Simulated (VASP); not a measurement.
# CdS: single point with PBE

CdS:

```xyz
2
Lattice="0.0000 2.9930 2.9357 2.9930 0.0000 2.9357 2.9930 2.9930 0.0000" Properties=species:S:1:pos:R:3 pbc="T T T"
Cd    0.0000    0.0000    0.0000
S     1.4965    1.4965    1.4678
```

This cell differs from its parent crystal: strained cell.

```
Program             : VASP 6.6.1
Task                : single point
Functional          : PBE
Potentials or basis : VASP PAW PBE potentials, release 64 (Cd, S)
Cutoff              : 500 eV
k mesh              : 8 × 8 × 8
Occupations         : gaussian, width 0.02 eV
Spin                : no spin polarisation
```

The pressure is -0.3 GPa and the band gap on the k mesh is 0.98 eV.

Stress tensor (GPa, compression positive):
```
-0.42  0.00  0.00
 0.00 -0.42  0.00
 0.00  0.00 -0.05
```

Levels at points of the mesh, in eV from the valence-band top:
| k point | band 5 | band 6 | band 7 | band 8 | band 9 | band 10 | band 11 | band 12 | band 13 | band 14 |
| --- | --- | --- | --- | --- | --- | --- | --- | --- | --- | --- |
| (0.00, 0.00, 0.00) | -7.17 | -7.17 | -0.05 | -0.05 | 0.00 | 0.98 | 6.52 | 6.52 | 6.52 | 11.07 |
| (0.50, 0.00, 0.00) | -7.13 | -6.84 | -4.09 | -0.74 | -0.67 | 2.88 | 6.90 | 7.04 | 7.27 | 10.87 |
| (0.50, 0.50, 0.00) | -7.09 | -6.75 | -3.66 | -1.77 | -1.77 | 3.57 | 4.13 | 9.08 | 10.36 | 10.36 |
| (0.50, 0.00, 0.50) | -7.10 | -6.79 | -3.77 | -1.71 | -1.68 | 3.63 | 4.28 | 8.90 | 10.31 | 10.50 |

Run time: 89 s on 1 thread of AMD EPYC 7R13, with other jobs on the host, peak memory 0.17 GiB.

Caveat: the cell differs from its parent crystal (strained cell).
